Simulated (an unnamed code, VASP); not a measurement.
# Two plane-wave programs on NaHF2

The input INCAR:

```
SYSTEM = NaHF2
PREC     = Accurate       ! precision mode
ENCUT    = 520            ! plane-wave cutoff, eV
EDIFF    = 1E-6           ! SCF threshold, eV
ISMEAR   = 0              ! smearing method
SIGMA    = 0.05           ! smearing width, eV
LREAL    = .FALSE.        ! projectors in reciprocal space
LASPH    = .TRUE.         ! aspherical terms in the spheres
NELM     = 60             ! most SCF steps
ALGO     = Normal         ! electronic algorithm
ISIF     = 2              ! what is computed and relaxed
LWAVE    = .FALSE.        ! write WAVECAR
LCHARG   = .FALSE.        ! write CHGCAR
GGA      = PS             ! functional
IVDW     = 12             ! dispersion correction
NBANDS   = 19             ! bands
```

Contents of KPOINTS:

```
regular mesh
0
G
  9 9 9
  0 0 0
```

POSCAR

```
NaHF2
1.0
    1.6339000000      0.9433326048      5.2271000000
   -1.6339000000      0.9433326048      5.2271000000
    0.0000000000     -1.8866652097      5.2271000000
Na H F
1 1 2
Direct
    0.0000000000      0.0000000000      0.0000000000
    0.5000000000      0.5000000000      0.5000000000
    0.4168825606      0.4168825606      0.4168825606
    0.5831174394      0.5831174394      0.5831174394
```

Input for the unnamed code:

```yaml
crystal:
  lattice:
    - [1.6339, 0.9433326048, 5.2271]
    - [-1.6339, 0.9433326048, 5.2271]
    - [0.0, -1.8866652097, 5.2271]
  atoms:
    - { symbol: Na, position: [0.0, 0.0, 0.0] }
    - { symbol: H, position: [0.5, 0.5, 0.5] }
    - { symbol: F, position: [0.4168825606, 0.4168825606, 0.4168825606] }
    - { symbol: F, position: [0.5831174394, 0.5831174394, 0.5831174394] }
basis:
  ecutwfc: 520.0
kpoints:
  mp_grid: { grid: [9, 9, 9] }
hamiltonian:
  xc: pbesol
  pseudopotentials: { kind: paw }
  dispersion: d3bj
scf:
  occupations: { method: gaussian, width: 0.05 }
output:
  forces: true
  stress: true
  eigenvalues: true
```

Alike in both runs: task single point; functional PBEsol; dispersion D3(BJ); k mesh 9 × 9 × 9; occupations gaussian, width 0.05 eV; no spin polarisation.

```csv
,VASP,unnamed code
version,VASP 6.6.1,unnamed code
potentials or method,"VASP PAW PBE potentials, release 64 (Na_pv, H, F)","scalar-relativistic, plane waves, PAW"
plane-wave cutoff (eV),520,520
valence electrons in the cell,22,24
```

```csv
,VASP,unnamed code,unnamed code less VASP
gap on the k mesh at the Fermi level (eV),6.20,6.22,+0.024
least direct gap on the mesh (eV),6.33,6.36,+0.024
pressure (GPa),-8.2,-8.0,+0.19
"traceless stress, the component that is largest in VASP (GPa)",-18.18,-18.25,-0.075
rms of the force components (eV/Å),0.940,0.937,-0.0028
```

VASP's potentials were made for PBE, not for PBEsol. Atom by atom the forces differ by 0.003 eV/Å (rms over components). VASP's potentials hold 22 valence electrons a cell and the unnamed code's 24, so a difference there can come from the potentials and not from the codes.

Cost of the runs:

|  | unnamed code | VASP |
| --- | --- | --- |
| wall time | 7.7 s | not given |
| run on | 1 thread | 1 core |
| processor | Arm Neoverse N1 | virtual AMD Turin |
| launch command | `dft run input.yaml --threads 1 --pin off --max-ram 2048MiB --backend cpu --events-out ev --progress --plain --runs-dir out` | `mpirun -np 1 vasp_std > vasp.out` |

Each time is that of a single run on a host shared with other jobs, which can slow it. A time includes anything else that the run computed. The unnamed code was a development build.
